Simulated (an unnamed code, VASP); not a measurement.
## KGe5 in VASP and in the unnamed code

INCAR

```
SYSTEM = KGe5
  ALGO = Normal
  EDIFF = 1E-6
  EDIFFG = -0.04
  ENCUT = 600
  GGA = PE
  IBRION = 2
  ISIF = 3
  ISMEAR = 0
  LASPH = .TRUE.
  LCHARG = .FALSE.
  LREAL = .FALSE.
  LWAVE = .FALSE.
  NELM = 80
  NSW = 90
  PREC = Accurate
  SIGMA = 0.1
```

KPOINTS

```
k-points
0
G
  4 4 4
  0 0 0
```

The input POSCAR:

```
KGe5
1.0
   -2.8471495000      2.8471495000      4.7997514800
    2.8471495000     -2.8471495000      4.7997514800
    2.8471495000      2.8471495000     -4.7997514800
K Ge
1 5
Direct
    0.5000000000      0.5000000000      0.0000000000
    0.0000000000      0.0000000000      0.0000000000
    0.9937702400      0.7877773100      0.2059929300
    0.2122226900      0.4182156200      0.2059929300
    0.2122226900      0.0062297600      0.7940070700
    0.5817843800      0.7877773100      0.7940070700
```

Input for the unnamed code:

```yaml
crystal:
  lattice:
    - [-2.8471495, 2.8471495, 4.79975148]
    - [2.8471495, -2.8471495, 4.79975148]
    - [2.8471495, 2.8471495, -4.79975148]
  atoms:
    - { symbol: K, position: [0.5, 0.5, 0.0] }
    - { symbol: Ge, position: [0.0, 0.0, 0.0] }
    - { symbol: Ge, position: [0.99377024, 0.78777731, 0.20599293] }
    - { symbol: Ge, position: [0.21222269, 0.41821562, 0.20599293] }
    - { symbol: Ge, position: [0.21222269, 0.00622976, 0.79400707] }
    - { symbol: Ge, position: [0.58178438, 0.78777731, 0.79400707] }
basis:
  ecutwfc: 420
kpoints:
  mp_grid: { grid: [4, 4, 4] }
hamiltonian:
  xc: pbe
scf:
  occupations: { method: gaussian, width: 0.1 }
  lower_state_search: "off"
output:
  forces: true
  stress: true
  eigenvalues: true
relax:
  adjacent_minimum: "off"
  f_tol: 0.04
  max_steps: 70
  cell: { stress_tol: 0.4 }
```

Alike in both runs: task relaxation of cell and atoms; functional PBE; k mesh 4 × 4 × 4; occupations gaussian, width 0.1 eV; no spin polarisation.

```csv
,VASP,unnamed code
version,VASP 6.6.1,unnamed code
potentials or method,"VASP PAW PBE potentials, release 64 (K_sv, Ge_d)","scalar-relativistic, plane waves, PAW"
plane-wave cutoff (eV),600,420
valence electrons in the cell,79,79
```

```tsv
	VASP	unnamed code	unnamed code less VASP
gap on the k mesh at the Fermi level, each at its own relaxed structure (eV)	none	none	-
relaxed volume (Å³/atom)	31.83	31.67	-0.155
relaxed length of the cell vector where the two differ most in proportion (Å)	6.812	6.811	-0.0009
```

A gap of «none» marks a metal or a gap that the smearing closes.

The k mesh is coarse, so the values compare programs but aren't converged. Noted on VASP's run: the volume moved by over 15 %.

Cost of the runs:

- unnamed code: 64 s of wall time on 1 thread of an Arm Neoverse V1, started by `dft run input.yaml --threads 1 --pin off --max-ram 2560MiB --backend cpu --events-out ev --progress --plain --runs-dir out`.

Each run was timed once on a shared host, so it is rough. The unnamed code's time covers its whole relaxation, of 6 steps. The unnamed code was a development build.
